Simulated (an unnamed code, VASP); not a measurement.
One calculation of Bi, two programs

File INCAR:

```
SYSTEM = Bi
PREC = Accurate ; ENCUT = 520
EDIFF = 1E-6 ; ISMEAR = 0
SIGMA = 1.0 ; LREAL = .FALSE.
LASPH = .TRUE. ; NELM = 60
ALGO = Normal ; ISIF = 2
LWAVE = .FALSE. ; LCHARG = .FALSE.
GGA = CA ; NBANDS = 22
```

The input KPOINTS:

```
Automatic mesh
0
G
  9 9 9
  0 0 0
```

The input POSCAR:

```
Bi
1.0
    2.2451514826      1.2962388128      3.8388382945
   -2.2451514826      1.2962388128      3.8388382945
    0.0000000000     -2.5924776257      3.8388382945
Bi
2
Direct
    0.2371145469      0.2371145469      0.2371145469
    0.7628854531      0.7628854531      0.7628854531
```

Input for the unnamed code:

```yaml
crystal:
  lattice:
    - [2.2451514826, 1.2962388128, 3.8388382945]
    - [-2.2451514826, 1.2962388128, 3.8388382945]
    - [0.0, -2.5924776257, 3.8388382945]
  atoms:
    - { symbol: Bi, position: [0.2371145469, 0.2371145469, 0.2371145469] }
    - { symbol: Bi, position: [0.7628854531, 0.7628854531, 0.7628854531] }
hamiltonian:
  xc: lda
  pseudopotentials:
    kind: paw
    paw:
      Bi: "pseudopotentials/Bi.paw"
basis:
  ecutwfc: 420
  fft_grid_basis: typed
kpoints:
  mp_grid: { grid: [9, 9, 9], shift: [0, 0, 0] }
magnetization:
  spin_polarized: false
scf:
  occupations: { method: gaussian, width: 1.0 }
  lower_state_search: "off"
output:
  stress: true
```

Alike in both runs: task single point; functional LDA; k mesh 9 × 9 × 9; occupations gaussian, width 1 eV; no spin polarisation.

|  | VASP | unnamed code |
| --- | --- | --- |
| version | VASP 6.6.1 | unnamed code |
| potentials or method | VASP PAW LDA potentials, release 64 (Bi_d), cutoff 520 eV | plane waves (420 eV) with PAW, scalar-relativistic |
| valence electrons in the cell | 30 | 30 |

|  | VASP | unnamed code | unnamed code less VASP |
| --- | --- | --- | --- |
| pressure (GPa) | 0.6 | 0.6 | -0.09 |
| traceless stress, the component that is largest in VASP (GPa) | -0.17 | -0.16 | +0.011 |

LDA's correlation is that of Perdew and Zunger in VASP and of Perdew and Wang (1992) in the unnamed code.

Neither program's run includes spin-orbit coupling.

Cost of the runs:

|  | unnamed code | VASP |
| --- | --- | --- |
| wall time | 5.2 s | not given |
| run on | 2 threads | 1 core |
| processor | Arm Neoverse N1 | Intel Xeon 6975P-C (Granite Rapids) |
| launch command | `dft run input.yaml --threads 2 --pin off --max-ram 5120MiB --backend cpu --events-out ev --progress --plain --runs-dir out` | `mpirun -np 1 vasp_std > vasp.out` |

Each run was timed once on a host shared with other jobs, which can slow it. A run may also have computed things that aren't shown. The unnamed code was a development build.
